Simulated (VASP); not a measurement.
Here is a VASP 6.6.1 calculation.

File INCAR:

```
PREC     = Accurate       # precision mode
ENCUT    = 500            # plane-wave cutoff, eV
EDIFF    = 1E-6           # SCF threshold, eV
ISMEAR   = 0              # smearing method
SIGMA    = 0.1            # smearing width, eV
LREAL    = False          # projectors in reciprocal space
LASPH    = True           # aspherical terms in the spheres
NELM     = 120            # most SCF steps
ALGO     = Normal         # electronic algorithm
ISIF     = 2              # what is computed and relaxed
LWAVE    = False          # write WAVECAR
LCHARG   = False          # write CHGCAR
GGA      = PS             # functional
NBANDS   = 13             # bands
GGA_COMPAT= False
```

File KPOINTS:

```
Automatic mesh
0
Gamma
  18 18 18
```

The input POSCAR:

```
Mo
1.0
   -1.5647222838      1.5647222838      1.5647222838
    1.5647222838     -1.5647222838      1.5647222838
    1.5647222838      1.5647222838     -1.5647222838
Mo
1
Direct
    0.0000000000      0.0000000000      0.0000000000
```

Potentials or basis: VASP PAW PBE potentials, release 64 (Mo_sv).

The run is started by

```sh
$ cat potpaw_PBE.64/Mo_sv/POTCAR > POTCAR
$ mpirun -np 1 vasp_std > vasp.out
```

(1) Estimate the pressure.

(2) Estimate the band gap on the k mesh.

Results:

(1) 0.5 GPa.

(2) zero (bands 7 and 8 overlap by 5.53 eV).

Caveat: the PAW data sets were made with another functional, which shifts forces and pressure a little.

The PBEsol single point behind this took 23 s of wall time on one MPI rank of Intel Xeon 8481C. The host was shared with other jobs, which can slow a run.
